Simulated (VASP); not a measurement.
Wanted: the native input for a VASP 6.6.1 run.

* Task: single point
* Functional: LDA
* Potentials or basis: VASP PAW LDA potentials, release 64 (Sn_d, C, Te)
* Cutoff: 520 eV
* k mesh: 8 × 8 × 8
* Occupations: fermi-dirac, width 0.15 eV
* Spin: no spin polarisation
* Dipole correction: no
* Further INCAR settings: ALGO = Normal; EDIFF = 1e-07; NBANDS = 26

The structure of SnTe3C lies in POSCAR:

```
SnTe3C
1.0
    4.7610000000      0.0000000000      0.0000000000
    0.0000000000      4.7610000000      0.0000000000
    0.0000000000      0.0000000000      4.7610000000
Sn C Te
1 1 3
Direct
    0.0000000000      0.0000000000      0.0000000000
    0.5000000000      0.5000000000      0.5000000000
    0.5000000000      0.5000000000      0.0000000000
    0.5000000000      0.0000000000      0.5000000000
    0.0000000000      0.5000000000      0.5000000000
```

These files were run (other wordings do the same):

INCAR

```
SYSTEM = SnTe3C
ALGO = Normal
EDIFF = 1E-7
ENCUT = 520
ISIF = 2
ISMEAR = -1
LASPH = .TRUE.
LCHARG = .FALSE.
LREAL = .FALSE.
LWAVE = .FALSE.
NBANDS = 26
NELM = 80
PREC = Accurate
SIGMA = 0.15
```

KPOINTS

```
k-points
0
G
  8 8 8
  0 0 0
```

Potentials or basis: VASP PAW LDA potentials, release 64 (Sn_d, C, Te).

Run with:

```console
$ cat potpaw_LDA.64/Sn_d/POTCAR potpaw_LDA.64/C/POTCAR potpaw_LDA.64/Te/POTCAR > POTCAR
$ mpirun -np 1 vasp_std > vasp.out
```

It gave:

```
Pressure               : 2.2 GPa
Band gap on the k mesh : zero (bands 18 and 19 overlap by 2.22 eV)
```

Caveat: spin-orbit coupling is left out, which moves the levels of the heavy elements.

Run time: 2.5 min on 1 thread of AMD EPYC 7R43 64-Core Processor (Zen 3) (shared host), peak memory 0.2 GiB.
